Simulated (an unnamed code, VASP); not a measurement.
## Ta4C3: VASP beside the unnamed code

```xyz
7
Lattice="4.4026 0.0000 0.0000 0.0000 4.4026 0.0000 0.0000 0.0000 4.4026" Properties=species:S:1:pos:R:3 pbc="T T T"
Ta    0.0000    2.2013    2.2013
Ta    2.2013    0.0000    2.2013
Ta    2.2013    2.2013    0.0000
Ta    0.0000    0.0000    0.0000
C     2.2013    0.0000   -0.1125
C     0.0000    2.2013   -0.1125
C     0.0000    0.0000    2.0888
```

Change from the starting cell: all C atoms moved +0.113 Å, as atom 5 towards its neighbour atom 2 (Ta) at 2.201 Å.

Alike in both runs: task single point; functional PBEsol; k mesh 10 × 10 × 10; occupations gaussian, width 0.15 eV; no spin polarisation.

|  | VASP | unnamed code |
| --- | --- | --- |
| version | VASP 6.6.1 | unnamed code |
| potentials or method | VASP PAW PBE potentials, release 64 (Ta_pv, C) | scalar-relativistic, plane waves, PAW |
| plane-wave cutoff (eV) | 520 | 420 |
| valence electrons in the cell | 56 | 64 |

The unnamed code gave:

* gap on the k mesh at the Fermi level (eV): none
* pressure (GPa): 1.6
* traceless stress, the component that is largest in VASP (GPa): 3.49
* rms of the force components (eV/Å): 0.826

Task: Which values does VASP return?

Result: gap on the k mesh at the Fermi level (eV): none; pressure (GPa): 2.3; traceless stress, the component that is largest in VASP (GPa): 3.53; rms of the force components (eV/Å): 0.831.

VASP's potentials were made for PBE, not for PBEsol. Atom by atom the forces differ by 0.006 eV/Å (rms over components). A gap of «none» marks a metal or a gap that the smearing closes. The functional is the same, so the differences come from potentials, cutoffs and numerics. VASP's potentials hold 56 valence electrons a cell and the unnamed code's 64, so a difference there can come from the potentials and not from the codes.

Neither program's run includes spin-orbit coupling.

Cost of the runs:

- unnamed code: 20 s of wall time on 2 threads of an Intel Xeon Platinum 8259CL (Skylake/Cascade Lake), started by `dft run input.yaml --threads 2 --pin off --max-ram 5120MiB --backend cpu --events-out ev --progress --plain --runs-dir out`.

Each run was timed once on a host shared with other jobs, which can slow it. A run may also have computed things that aren't shown. The unnamed code was a development build.
